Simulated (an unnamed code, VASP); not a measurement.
**Two plane-wave programs on KBr**

```
K Br
1.0
     3.79822    0.00000    0.00000
     0.00000    3.79822    0.00000
     0.00000    0.00000    7.59645
K Br
2 2
Cartesian
  0.0000 0.0000 0.0000
  0.0000 0.0000 3.7982
  1.5677 1.8991 1.8991
  2.2305 1.8991 5.6973
```

Change from the starting cell: mode 4 frozen in at -0.334 Å, equal normal strain along x, y and z -0.0083.

Alike in both runs: task single point; functional LDA; k mesh 6 × 6 × 4; occupations gaussian, width 0.05 eV; no spin polarisation.

|  | VASP | unnamed code |
| --- | --- | --- |
| version | VASP 6.6.1 | unnamed code |
| potentials or method | VASP PAW LDA potentials, release 64 (K_sv, Br) | scalar-relativistic, plane waves, PAW |
| plane-wave cutoff (eV) | 520 | 420 |
| valence electrons in the cell | 32 | 32 |

|  | VASP | unnamed code | unnamed code less VASP |
| --- | --- | --- | --- |
| gap on the k mesh at the Fermi level (eV) | 4.14 | 4.13 | -0.010 |
| least direct gap on the mesh (eV) | 4.39 | 4.38 | -0.011 |
| pressure (GPa) | 1.7 | 1.6 | -0.14 |
| traceless stress, the component that is largest in VASP (GPa) | 0.34 | 0.33 | -0.011 |
| rms of the force components (eV/Å) | 0.168 | 0.162 | -0.0053 |

LDA's correlation is that of Perdew and Zunger in VASP and of Perdew and Wang (1992) in the unnamed code. Atom by atom the forces differ by 0.005 eV/Å (rms over components).

Time and hardware:

|  | VASP | unnamed code |
| --- | --- | --- |
| wall time | not given | 5.4 s |
| run on | 1 core | 1 thread |
| processor | Intel Xeon 8259CL | Arm Neoverse V1 |
| launch command | `mpirun -np 1 vasp_std > vasp.out` | `dft run input.yaml --threads 1 --pin off --max-ram 2048MiB --backend cpu --events-out ev --progress --plain --runs-dir out` |

Each time is that of a single run on a shared host, so it is rough. A time includes anything else that the run computed. The unnamed code was a development build.
